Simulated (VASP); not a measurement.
A run of VASP 6.6.1 is set up as follows.

File POSCAR:

```
HgTe
1.0
    0.0000000000      3.2145000000      3.2145000000
    3.2145000000      0.0000000000      3.2145000000
    3.2145000000      3.2145000000      0.0000000000
Hg Te
1 1
Direct
    0.0000000000      0.0000000000      0.0000000000
    0.7500000000      0.7500000000      0.7500000000
```

The input INCAR.step1:

```
SYSTEM = HgTe
PREC = Accurate
ENCUT = 520
EDIFF = 1E-5
ISMEAR = -1
SIGMA = 0.05
LREAL = .False.
LASPH = .True.
NELM = 100
ALGO = Normal
ISIF = 2
LWAVE = .True.
LCHARG = .False.
NBANDS = 16
GGA = PE
```

Contents of INCAR.step2:

```
SYSTEM = HgTe
PREC = Accurate
ENCUT = 520
EDIFF = 1E-6
ISMEAR = -1
SIGMA = 0.05
LREAL = .False.
LASPH = .True.
NELM = 100
ALGO = Normal
ISIF = 2
LWAVE = .False.
LCHARG = .False.
GGA = PE
LHFCALC = .True.
AEXX = 0.25
HFSCREEN = 0.3
PRECFOCK = Normal
NBANDS = 16
ISTART = 1
```

Contents of KPOINTS:

```
regular mesh
0
Gamma
  4 4 4
  0 0 0
```

Potentials or basis: VASP PAW PBE potentials, release 64 (Hg, Te).

Run with:

```sh
$ cat potpaw_PBE.64/Hg/POTCAR potpaw_PBE.64/Te/POTCAR > POTCAR
$ cp INCAR.step1 INCAR
$ mpirun -np 1 vasp_std > vasp.out
$ cp INCAR.step2 INCAR
$ mpirun -np 1 vasp_std > vasp.out
```

(1) Estimate the band gap on the k mesh.

(2) Predict the pressure.

Answers

(1) zero (filled and empty bands touch).

(2) 3.6 GPa.

Caveat: the k points lie up to 0.42 Å⁻¹ apart; the PAW data sets were made with another functional, which shifts forces and pressure a little; spin-orbit coupling is left out, which moves the levels of the heavy elements.

The VASP run behind this (2 atoms in its input) took 9.4 min (wall time) on one MPI rank of Intel Xeon Platinum 8488C (Sapphire Rapids). The host was shared with other jobs, which can slow a run.
